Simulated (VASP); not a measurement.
Input of a VASP 6.6.1 run:

File INCAR:

```
SYSTEM = NaSi16C16
ALGO = Normal
EDIFF = 1E-6
ENCUT = 520
GGA = PE
ISIF = 2
ISMEAR = -1
LASPH = .True.
LCHARG = .False.
LREAL = Auto
LWAVE = .False.
NBANDS = 90
NELECT = 134.0
NELM = 100
PREC = Accurate
SIGMA = 0.01
```

Contents of KPOINTS:

```
Automatic mesh
0
Gamma
  1 1 1
  0.25 0.25 0.25
```

POSCAR

```
NaSi16C16
1.0
    6.1879230300      0.0000000600      0.0000000000
   -3.0939615600      5.3588985100      0.0000000000
    0.0000000000      0.0000000000     10.1287833600
Si C Na
16 16 1
Direct
    0.3348282879      0.1650594760      0.9372849297
    0.1659564940      0.3336101601      0.4361815080
    0.0104501675      0.0040597894      0.6819006543
   -0.0011464931      0.0005092465      0.1885578882
    0.3107326262      0.6525755199      0.9454767330
    0.1660920551      0.8351292680      0.4361536665
   -0.0001315673      0.4989450715      0.6807434570
   -0.0013709519      0.5006984169      0.1990883730
    0.8475050707      0.1890285750      0.9454912460
    0.6645344766      0.3334948323      0.4361326374
    0.4960070142      0.0026096725      0.6818505989
    0.4991041862      0.0003517458      0.1884773257
    0.8457624059      0.6542717580      0.9459143966
    0.6656244951      0.8339864903      0.4365372269
    0.4948653537      0.4884697789      0.6818965077
    0.4987989239      0.5005722659      0.1885319226
    0.3350577781      0.1640307198      0.7497336778
    0.1656463156      0.3337383581      0.2504883272
    0.0001340239      0.0003120044      0.4985286802
    0.0006856837     -0.0005055143      0.0007242726
    0.3223044914      0.6574494692      0.7483747782
    0.1660261293      0.8372873608      0.2505057034
   -0.0002872519      0.5001130354      0.4964963531
    0.0002203390      0.4996472680      0.0142318179
    0.8412776709      0.1764881249      0.7483301529
    0.6621805855      0.3334593773      0.2505339397
    0.4997051180      0.0001925713      0.4983332964
    0.5007657171     -0.0010078620      0.0007756114
    0.8396021260      0.6595506414      0.7486050131
    0.6647760508      0.8346448345      0.2497215026
    0.4994736560      0.4995968789      0.4985111065
    0.5003000777      0.4993395499      0.0006210025
   -0.3323501077     -0.1682263582      0.8428060604
```

Potentials or basis: VASP PAW PBE potentials, release 64 (Si, C, Na_pv).

Run with:

```bash
$ cat potpaw_PBE.64/Si/POTCAR potpaw_PBE.64/C/POTCAR potpaw_PBE.64/Na_pv/POTCAR > POTCAR
$ mpirun -np 1 vasp_std > vasp.out
```

Task: Predict the largest force.

Result: 0.217 eV/Å.

Forces on the atoms (eV/Å):
```
Si  -0.077  0.046 -0.004
Si   0.120 -0.057 -0.013
Si   0.089 -0.051 -0.006
Si  -0.102  0.073 -0.004
Si  -0.147  0.112  0.046
Si   0.112 -0.060 -0.008
Si   0.086 -0.043  0.001
Si  -0.096  0.069 -0.023
Si  -0.200  0.053  0.037
Si   0.109 -0.047  0.002
Si   0.053 -0.011 -0.034
Si  -0.100  0.061 -0.015
Si  -0.039  0.003 -0.048
Si   0.118 -0.064 -0.008
Si   0.102 -0.026 -0.002
Si  -0.100  0.058 -0.011
C   -0.168  0.087  0.006
C    0.188 -0.107  0.021
C   -0.095  0.034 -0.006
C    0.066 -0.023  0.032
C   -0.122  0.126 -0.012
C    0.162 -0.120  0.006
C   -0.115  0.049  0.007
C    0.114 -0.077 -0.001
C   -0.155  0.075 -0.013
C    0.176 -0.084 -0.007
C   -0.092  0.027  0.037
C    0.081 -0.035 -0.036
C   -0.011  0.003 -0.029
C    0.169 -0.097  0.006
C   -0.096  0.047  0.000
C    0.064 -0.062  0.052
Na  -0.094  0.042  0.025
```

Caveat: the k points lie up to 0.59 Å⁻¹ apart; the cell carries a net charge on a neutralising background, which shifts energy and pressure.

Timing: the PBE single point behind this (33 atoms in its input) took 6.6 min (wall time) on one MPI rank of Intel Xeon Platinum 8488C (Sapphire Rapids). The host was shared with other jobs, which can slow a run.
